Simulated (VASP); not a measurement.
Input of a VASP 6.6.1 run:

INCAR

```
PREC = Accurate ; ENCUT = 600
EDIFF = 1E-6 ; ISMEAR = 0
SIGMA = 0.01 ; LREAL = False
LASPH = True ; NELM = 120
ALGO = Normal ; ISIF = 2
LWAVE = False ; LCHARG = True
GGA = CA ; LELF = True
LVHAR = True ; NBANDS = 20
GGA_COMPAT = False
```

The input KPOINTS:

```
Automatic mesh
0
Gamma
  8 8 8
```

POSCAR

```
SnO2
1.0
    1.6170930000      0.9336290000      4.8005930000
   -1.6170930000      0.9336290000      4.8005930000
    0.0000000000     -1.8672580000      4.8005930000
Sn O
1 2
Direct
    0.5000000000      0.5000000000      0.5000000000
    0.2371700000      0.2371700000      0.2371700000
    0.7628300000      0.7628300000      0.7628300000
```

Potentials or basis: VASP PAW LDA potentials, release 64 (Sn_d, O).

Run with:

```sh
$ cat potpaw_LDA.64/Sn_d/POTCAR potpaw_LDA.64/O/POTCAR > POTCAR
$ mpirun -np 1 vasp_std > vasp.out
```

Q: Predict the band gap on the k mesh.

A: 1.77 eV (least direct gap 1.90 eV).

Q: What does it give for the pressure?

A: -8.6 GPa.

Stress tensor (GPa, compression positive):
```
-9.27  0.00  0.00
 0.00 -9.27  0.00
 0.00  0.00 -7.31
```

Caveat: the cell stands under tension; spin-orbit coupling is left out, which moves the levels of the heavy elements. A k mesh can miss the band edges.

The LDA single point behind this (3 atoms in its input) took 1.8 min (wall time) on one MPI rank of Intel Xeon (Emerald Rapids). The host was shared, so the time is rough.
